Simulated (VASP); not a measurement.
# ZrC (Fm-3m) in VASP: further runs

The runs below take ZrC through single point, relaxation of the atoms, with PBE.

Everything below comes from runs of VASP 6.6.1. Logs are shortened: lines on timing, memory, paths and dates and some standing lists are left out, and cuts for length are marked.

### Step 1. The cell of the first run

It takes space group Fm-3m (No. 225, cubic). The conventional cell has a = 4.730 Å, b = 4.730 Å, c = 4.730 Å, α = 90.00°, β = 90.00°, γ = 90.00°. Zr (site symmetry m-3m) has 6 C at 2.37 Å within 3.1 Å. C (site symmetry m-3m) has 6 Zr at 2.37 Å within 3.1 Å.

### Step 2. Single point, PBE

INCAR

```
SYSTEM = ZrC
PREC     = Accurate       ! precision mode
ENCUT    = 600            ! plane-wave cutoff, eV
EDIFF    = 1E-6           ! SCF threshold, eV
ISMEAR   = -1             ! smearing method
SIGMA    = 0.05           ! smearing width, eV
LREAL    = .False.        ! projectors in reciprocal space
LASPH    = .True.         ! aspherical terms in the spheres
NELM     = 120            ! most SCF steps
ALGO     = Normal         ! electronic algorithm
ISIF     = 2              ! what is computed and relaxed
LWAVE    = .False.        ! write WAVECAR
LCHARG   = .False.        ! write CHGCAR
GGA      = PE             ! functional
NBANDS   = 15             ! bands
GGA_COMPAT= .False.
```

KPOINTS

```
regular mesh
0
Gamma
  12 12 12
  0 0 0
```

POSCAR

```
ZrC
1.0
    0.0000000000      2.3650000000      2.3650000000
    2.3650000000      0.0000000000      2.3650000000
    2.3650000000      2.3650000000      0.0000000000
Zr C
1 1
Direct
    0.5000000000      0.5000000000      0.5000000000
    0.0000000000      0.0000000000      0.0000000000
```

Potentials or basis: VASP PAW PBE potentials, release 64 (Zr_sv, C).

Launch:

```
> cat potpaw_PBE.64/Zr_sv/POTCAR potpaw_PBE.64/C/POTCAR > POTCAR
> mpirun -np 1 vasp_std > vasp.out
```

OUTCAR:

```text
SYSTEM = ZrC
   PREC = Accurate
   ENCUT = 600
   EDIFF = 1E-6
   ISMEAR = -1
   LREAL = .False.
   LASPH = .True.
   NELM = 120
   ISIF = 2
   GGA = PE

 ion  position               nearest neighbor table
   1  0.500  0.500  0.500-   2 2.37   2 2.37   2 2.37   2 2.37   2 2.37   2 2.37
   2  0.000  0.000  0.000-   1 2.37   1 2.37   1 2.37   1 2.37   1 2.37   1 2.37

  LATTYP: Found a face centered cubic cell.
 ALAT       =     4.7300000000

  Lattice vectors:

 A1 = (   0.0000000000,   2.3650000000,   2.3650000000)
 A2 = (   2.3650000000,   0.0000000000,   2.3650000000)
 A3 = (   2.3650000000,   2.3650000000,   0.0000000000)

Analysis of symmetry for initial positions (statically):
=====================================================================
 Subroutine PRICEL returns:
 Original cell was already a primitive cell.

 Routine SETGRP: Setting up the symmetry group for a
 face centered cubic supercell.

 Subroutine GETGRP returns: Found 48 space group operations
 (whereof 48 operations were pure point group operations)
 out of a pool of 48 trial point group operations.

The static configuration has the point symmetry O_h .

Analysis of symmetry for dynamics (positions and initial velocities):
=====================================================================
 Subroutine PRICEL returns:
 Original cell was already a primitive cell.

 Routine SETGRP: Setting up the symmetry group for a
 face centered cubic supercell.

 Subroutine GETGRP returns: Found 48 space group operations
 (whereof 48 operations were pure point group operations)
 out of a pool of 48 trial point group operations.

The dynamic configuration has the point symmetry O_h .

 Subroutine INISYM returns: Found 48 space group operations
 (whereof 48 operations are pure point group operations),
 and found     1 'primitive' translations

----------------------------------------------------------------------------------------

                                     Primitive cell

  volume of cell :      26.4560

  direct lattice vectors                    reciprocal lattice vectors
     0.000000000  2.365000000  2.365000000    -0.211416490  0.211416490  0.211416490
     2.365000000  0.000000000  2.365000000     0.211416490 -0.211416490  0.211416490
     2.365000000  2.365000000  0.000000000     0.211416490  0.211416490 -0.211416490

  length of vectors
     3.344615075  3.344615075  3.344615075     0.366184103  0.366184103  0.366184103

  position of ions in fractional coordinates (direct lattice)
     0.500000000  0.500000000  0.500000000
     0.000000000  0.000000000  0.000000000

  ion indices of the primitive-cell ions
   primitive index   ion index
                 1           1
                 2           2

----------------------------------------------------------------------------------------

 KPOINTS: regular mesh

Automatic generation of k-mesh.
 Grid dimensions read from file:
 generate k-points for:   12   12   12

 Generating k-lattice:

  Cartesian coordinates                     Fractional coordinates (reciprocal lattice)
    -0.017618041  0.017618041  0.017618041     0.083333333  0.000000000  0.000000000
     0.017618041 -0.017618041  0.017618041     0.000000000  0.083333333  0.000000000
     0.017618041  0.017618041 -0.017618041     0.000000000  0.000000000  0.083333333

  Length of vectors
     0.030515342  0.030515342  0.030515342

  Shift w.r.t. Gamma in fractional coordinates (k-lattice)
     0.000000000  0.000000000  0.000000000

 Subroutine IBZKPT returns following result:
 ===========================================

 Found     72 irreducible k-points:

 Following reciprocal coordinates:
            Coordinates               Weight
  0.000000  0.000000  0.000000      1.000000
  0.083333  0.000000  0.000000      8.000000
  0.166667  0.000000  0.000000      8.000000
  0.250000  0.000000  0.000000      8.000000
  0.333333  0.000000  0.000000      8.000000
  0.416667  0.000000  0.000000      8.000000
[... 16 lines left out ...]
  0.500000  0.166667  0.000000     24.000000
 -0.416667  0.166667  0.000000     24.000000
 [... further k-points ...]
   k-points           NKPTS =     72   k-points in BZ     NKDIM =     72   number of bands    NBANDS=     15
   number of dos      NEDOS =    301   number of ions     NIONS =      2
   total plane-waves  NPLWV =  21952
   dimension x,y,z NGX =    28 NGY =   28 NGZ =   28
   dimension x,y,z NGXF=    56 NGYF=   56 NGZF=   56
   ions per type =               1   1
   NGX,Y,Z   is equivalent  to a cutoff of  13.92, 13.92, 13.92 a.u.
   NGXF,Y,Z  is equivalent  to a cutoff of  27.84, 27.84, 27.84 a.u.
 SYSTEM =  ZrC
   PREC   = accura    normal or accurate (medium, high low for compatibility)
   ISTART =      0    job   : 0-new  1-cont  2-samecut
   ICHARG =      2    charge: 1-file 2-atom 10-const
   ISPIN  =      1    spin polarized calculation?
   LNONCOLLINEAR =      F non collinear calculations
   LSORBIT =      F    spin-orbit coupling
   LASPH  =      T    aspherical Exc in radial PAW
   ENCUT  =  600.0 eV  44.10 Ry    6.64 a.u.   6.68  6.68  6.68*2*pi/ulx,y,z
   NELM   =    120;   NELMIN=  2; NELMDL= -5     # of ELM steps
   EDIFF  = 0.1E-05   stopping-criterion for ELM
   LREAL  =      F    real-space projection
   EDIFFG = 0.1E-04   stopping-criterion for IOM
   NSW    =      0    number of steps for IOM
   IBRION =     -1    ionic relax: 0-MD 1-quasi-New 2-CG
   NFREE  =      0    steps in history (QN), initial steepest desc. (CG)
   ISIF   =      2    stress and relaxation
   ISYM   =      2    0-nonsym 1-usesym 2-fastsym
   POTIM  = 0.5000    time-step for ionic-motion
   TEBEG  =    0.0;   TEEND  =   0.0 temperature during run
   PSTRESS=    0.0 pullay stress
   NELECT =      16.0000    total number of electrons
   NUPDOWN=      -1.0000    fix difference up-down
   EMIN   =  10.00;   EMAX   =-10.00  energy-range for DOS
   EFERMI =   0.00;   METHOD = LEGACY
   ISMEAR =    -1;   SIGMA  =   0.05  broadening in eV -4-tet -1-fermi 0-gaus
   EFERMI_NEDOS =   21; number of points for ismear=-14 and -15
   IALGO  =     38    algorithm
   IMIX   =      4    mixing-type and parameters
     AMIX     =   0.40;   BMIX     =  1.00
     AMIX_MAG =   1.60;   BMIX_MAG =  1.00
  volume/ion in A,a.u.               =      13.23        89.27
  Fermi-wavevector in a.u.,A,eV,Ry     =   1.384439  2.616209 26.077880  1.916670
  Thomas-Fermi vector in A             =   2.508943
   LORBIT       =      0    0 simple, 1 ext, 2 COOP (PROOUT), +10 PAW based schemes
   GGA     = PE    functional components
   LHFCALC =     F    Hartree Fock is set to
   AEXX    =    0.0000 exact exchange contribution
   IVDW    =     0    specifies the selected vdW correction
   LEPSILON=     F    determine dielectric tensor
   LRPA    =     F    only Hartree local field effects (RPA)
 non-spin polarized calculation
  energy-cutoff  :      600.00
  volume of cell :       26.46
 maximum number of plane-waves:       903
   NGX = 13   NGY = 13   NGZ = 13

 number of electron      16.0000000 magnetization

 Free energy of the ion-electron system (eV)
  ---------------------------------------------------
  ext. energy  EPLUGINS =         0.00000000
  ---------------------------------------------------
  free energy    TOTEN  =       -19.46075144 eV

  energy without entropy =      -19.45782790  energy(sigma->0) =      -19.45928967

 E-fermi :   9.4440     XC(G=0): -12.0406

 val. band max:        9.4386837776   @ k =   0.5000   0.5000   0.0000
 cond. band min:       9.4990001634   @ k =   0.4167   0.3333   0.0000
 fundamental gap:      0.0603163859
 Fermi energy:         9.4440182106

 k-point     1 :       0.0000    0.0000    0.0000
  band No.  band energies     occupation
      1     -38.7834      2.00000
      2     -16.5057      2.00000
      3     -16.5057      2.00000
      4     -16.5057      2.00000
      5      -1.8418      2.00000
      6      10.3286      0.00000
      7      10.3286      0.00000
      8      10.3286      0.00000
      9      10.4833      0.00000
     10      10.4833      0.00000
     11      10.4833      0.00000
     12      12.1541      0.00000
     13      12.1541      0.00000
     14      16.4921      0.00000
     15      19.8261      0.00000

 k-point     2 :       0.0833    0.0000    0.0000
  band No.  band energies     occupation
      1     -38.7772      2.00000
      2     -16.5629      2.00000
      3     -16.5108      2.00000
      4     -16.5108      2.00000
      5      -1.6893      2.00000
      6       9.2929      1.90721
      7       9.5414      0.24942
      8       9.5414      0.24942
      9      10.7739      0.00000
     10      10.7739      0.00000
     11      11.1658      0.00000
     12      12.9692      0.00000
     13      12.9692      0.00000
     14      16.8310      0.00000
     15      20.2432      0.00000

 k-point     3 :       0.1667    0.0000    0.0000
  band No.  band energies     occupation
      1     -38.7603      2.00000
      2     -16.7160      2.00000
      3     -16.5246      2.00000
      4     -16.5246      2.00000
      5      -1.2583      2.00000
      6       7.9946      2.00000
      7       8.5332      2.00000
      8       8.5332      2.00000
      9      11.2334      0.00000
     10      11.2334      0.00000
     11      11.6530      0.00000
     12      14.4428      0.00000
     13      14.4428      0.00000
     14      17.6145      0.00000
     15      21.2962      0.00000
[... 343 lines left out ...]
 k-point    23 :       0.5000    0.1667    0.0000
  band No.  band energies     occupation
      1     -38.6828      2.00000
      2     -17.2119      2.00000
      3     -16.6976      2.00000
      4     -16.6287      2.00000
      5       0.5921      2.00000
      6       4.9685      2.00000
      7       6.7809      2.00000
      8       7.0576      2.00000
      9      12.0747      0.00000
     10      14.0193      0.00000
     11      14.5361      0.00000
     12      17.2449      0.00000
     13      17.7410      0.00000
     14      19.4070      0.00000
     15      22.5975      0.00000

 k-point    24 :      -0.4167    0.1667    0.0000
  band No.  band energies     occupation
      1     -38.6812      2.00000
      2     -17.2202      2.00000
      3     -16.7247      2.00000
      4     -16.6094      2.00000
      5       0.7267      2.00000
      6       4.7978      2.00000
      7       6.8110      2.00000
      8       6.8373      2.00000
      9      13.0182      0.00000
     10      13.5592      0.00000
     11      14.1348      0.00000
     12      17.2049      0.00000
     13      18.6335      0.00000
     14      18.8832      0.00000
     15      22.5884      0.00000

 [... further k-points ...]

------------------------ aborting loop because EDIFF is reached ----------------------------------------

  FORCE on cell =-STRESS in cart. coord.  units (eV):
  Direction    XX          YY          ZZ          XY          YZ          ZX
  --------------------------------------------------------------------------------------
  -------------------------------------------------------------------------------------
  Total       -0.4486576     -0.4486576     -0.4486576      0.0000000      0.0000000     -0.0000000
  in kB      -27.1707828    -27.1707828    -27.1707828      0.0000000      0.0000000     -0.0000000
  external PRESSURE =     -27.1707828 kB  Pullay stress =       0.0000000 kB

 VOLUME and BASIS-vectors are now :
 -----------------------------------------------------------------------------
  energy-cutoff  :      600.00
  volume of cell :       26.46
      direct lattice vectors                 reciprocal lattice vectors
     0.000000000  2.365000000  2.365000000    -0.211416490  0.211416490  0.211416490
     2.365000000  0.000000000  2.365000000     0.211416490 -0.211416490  0.211416490
     2.365000000  2.365000000  0.000000000     0.211416490  0.211416490 -0.211416490

 POSITION                                       TOTAL-FORCE (eV/Angst)
 -----------------------------------------------------------------------------------
      2.36500      2.36500      2.36500         0.000000      0.000000     -0.000000
      0.00000      0.00000      0.00000        -0.000000     -0.000000      0.000000
 -----------------------------------------------------------------------------------
    total drift:                                0.000000      0.000000      0.000000

  FREE ENERGIE OF THE ION-ELECTRON SYSTEM (eV)
  ---------------------------------------------------
  free  energy   TOTEN  =       -19.4607514357 eV

  energy  without entropy=      -19.4578279019  energy(sigma->0) =      -19.45928967
```

Run time: 35 s. Hardware: 1 thread of Intel Xeon 8259CL, shared host; peak memory 0.18 GiB.

Results:

```
Free energy            : -19.4608 eV
Pressure               : -2.7 GPa
Band gap on the k mesh : zero (bands 8 and 9 overlap by 1.30 eV)
```

### Step 3. Relaxation of the atoms, PBE

INCAR

```
PREC     = Accurate       # precision mode
ENCUT    = 520            # plane-wave cutoff, eV
EDIFF    = 1E-7           # SCF threshold, eV
ISMEAR   = -1             # smearing method
SIGMA    = 0.05           # smearing width, eV
LREAL    = F              # projectors in reciprocal space
LASPH    = T              # aspherical terms in the spheres
NELM     = 120            # most SCF steps
ALGO     = Normal         # electronic algorithm
ISIF     = 2              # what is computed and relaxed
LWAVE    = F              # write WAVECAR
LCHARG   = F              # write CHGCAR
GGA      = PE             # functional
IBRION   = 2              # ionic algorithm
NSW      = 80             # ionic steps
EDIFFG   = -0.02          # ionic threshold
GGA_COMPAT= F            
NELMIN   = 4
```

KPOINTS

```
Automatic mesh
0
Gamma
  12 12 12
```

POSCAR is that of step 2.

Potentials or basis: VASP PAW PBE potentials, release 64 (Zr_sv, C).

Launch:

```
> cat potpaw_PBE.64/Zr_sv/POTCAR potpaw_PBE.64/C/POTCAR > POTCAR
> mpirun -np 1 vasp_std > vasp.out
```

Wall time 23 s (1 thread of Intel Xeon 8259CL, shared host); peak memory 0.17 GiB.

It converged, with:

```
Free energy             : -19.4599 eV
Pressure after relaxing : -2.6 GPa
Band gap on the k mesh  : zero (bands 8 and 9 overlap by 1.30 eV)
```

Final structure:
```yaml
crystal:
  lattice:
    - [0.00000, 2.36500, 2.36500]
    - [2.36500, 0.00000, 2.36500]
    - [2.36500, 2.36500, 0.00000]
  atoms:
    - { symbol: Zr, position: [0.50000, 0.50000, 0.50000] }
    - { symbol: C, position: [0.00000, 0.00000, 0.00000] }
```

Levels at points of the mesh, in eV from the Fermi level:
```csv
k point,band 6,band 7,band 8,band 9,band 10,band 11
"(0.00, 0.00, 0.00)",0.88,0.88,0.88,1.04,1.04,1.04
"(0.50, 0.00, 0.00)",-5.27,-2.92,-2.92,4.35,4.35,5.17
"(0.50, 0.50, 0.00)",-2.13,-1.75,-0.01,-0.01,4.30,5.48
```

Caveat: the relaxation stopped at its first step, so nothing moved.

The gap in the log of VASP goes by the Fermi energy; the results here count the filled bands.